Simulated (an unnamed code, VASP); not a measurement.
**BeS in VASP and in the unnamed code**

```
Be S
1.0
     0.00000    7.27500    7.27500
     7.27500    0.00000    7.27500
     7.27500    7.27500    0.00000
Be S
27 27
Direct
  0.00000 0.00000 0.00000
  0.00000 0.00000 0.33333
  0.00000 0.00000 0.66667
  0.00000 0.33333 0.00000
  0.00000 0.33333 0.33333
  0.00000 0.33333 0.66667
  0.00000 0.66667 0.00000
  0.00000 0.66667 0.33333
  0.00000 0.66667 0.66667
  0.33333 0.00000 0.00000
  0.33333 0.00000 0.33333
  0.33333 0.00000 0.66667
  0.33333 0.33333 0.00000
  0.33333 0.33333 0.33333
  0.33333 0.33333 0.66667
  0.33333 0.66667 0.00000
  0.33333 0.66667 0.33333
  0.33333 0.66667 0.66667
  0.66667 0.00000 0.00000
  0.66667 0.00000 0.33333
  0.66667 0.00000 0.66667
  0.66667 0.33333 0.00000
  0.66667 0.33333 0.33333
  0.66667 0.33333 0.66667
  0.66667 0.66667 0.00000
  0.66667 0.66667 0.33333
  0.66667 0.66667 0.66667
  0.08333 0.08333 0.08333
  0.08333 0.08333 0.41667
  0.08333 0.08333 0.75000
  0.08333 0.41667 0.08333
  0.08333 0.41667 0.41667
  0.08333 0.41667 0.75000
  0.08333 0.75000 0.08333
  0.08333 0.75000 0.41667
  0.08333 0.75000 0.75000
  0.41667 0.08333 0.08333
  0.41667 0.08333 0.41667
  0.41667 0.08333 0.75000
  0.41667 0.41667 0.08333
  0.41667 0.41667 0.41667
  0.41667 0.41667 0.75000
  0.41667 0.75000 0.08333
  0.41667 0.75000 0.41667
  0.41667 0.75000 0.75000
  0.75000 0.08333 0.08333
  0.75000 0.08333 0.41667
  0.75000 0.08333 0.75000
  0.75000 0.41667 0.08333
  0.75000 0.41667 0.41667
  0.75000 0.41667 0.75000
  0.75000 0.75000 0.08333
  0.75000 0.75000 0.41667
  0.75000 0.75000 0.75000
```

Alike in both runs: task single point; functional PBE; k mesh 2 × 2 × 2; occupations gaussian, width 0.05 eV; no spin polarisation.

|  | VASP | unnamed code |
| --- | --- | --- |
| version | VASP 6.6.1 | unnamed code |
| potentials or method | VASP PAW PBE potentials, release 64 (Be, S) | scalar-relativistic, plane waves, PAW |
| plane-wave cutoff (eV) | 520 | 420 |
| valence electrons in the cell | 216 | 216 |

|  | VASP | unnamed code | unnamed code less VASP |
| --- | --- | --- | --- |
| gap on the k mesh at the Fermi level (eV) | 3.11 | 3.11 | -0.001 |

The functional is the same, so the differences come from potentials, cutoffs and numerics. The unnamed code's warnings: structure snapped to symmetry.

Run times:

- unnamed code: 7.9 s of wall time on 4 threads of an Arm Neoverse V1, started by `dft run input.yaml --threads 4 --pin off --max-ram 10240MiB --backend cpu --events-out ev --progress --plain --runs-dir out`.

Each run was timed once on a shared host, so it is rough. A time includes anything else that the run computed. The unnamed code was a development build.
